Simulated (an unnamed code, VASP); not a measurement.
## One calculation of SiB, two programs

```
CELL_PARAMETERS angstrom
2.42955 0.00000 0.00000
0.00000 2.42955 0.00000
0.00000 0.00000 4.08154
ATOMIC_POSITIONS crystal
Si 0.50000 0.50000 0.00000
B 0.50000 0.50000 0.50000
```

Alike in both runs: functional PBE; k mesh 7 × 7 × 6; occupations gaussian, width 0.2 eV; no spin polarisation.

The unnamed code relaxed the structure, and its values are those at the end. VASP's run is a single point on that final structure, the one shown.

|  | VASP | unnamed code |
| --- | --- | --- |
| version | VASP 6.6.1 | unnamed code |
| potentials or method | VASP PAW PBE potentials, release 64 (Si, B) | scalar-relativistic, plane waves, PAW |
| plane-wave cutoff (eV) | 500 | 420 |
| valence electrons in the cell | 7 | 7 |

|  | VASP | unnamed code | unnamed code less VASP |
| --- | --- | --- | --- |
| gap on the k mesh at the Fermi level (eV) | none | none | - |
| pressure (GPa) | -0.1 | -0.1 | +0.06 |

A gap of «none» marks a metal or a gap that the smearing closes. With one functional, cell and mesh, what is left measures potentials, basis and numerics.

The k mesh is coarse, so the values compare programs but aren't converged.

Time and hardware:

- unnamed code: 8.7 s of wall time on 1 thread of an Intel Xeon Platinum 8375C (Ice Lake), started by `dft run input.yaml --threads 1 --pin off --max-ram 2560MiB --backend cpu --events-out ev --progress --plain --runs-dir out`.

Each time is that of a single run on a host shared with other jobs, which can slow it. The unnamed code's time covers its whole relaxation, of 13 steps. The unnamed code was a development build.
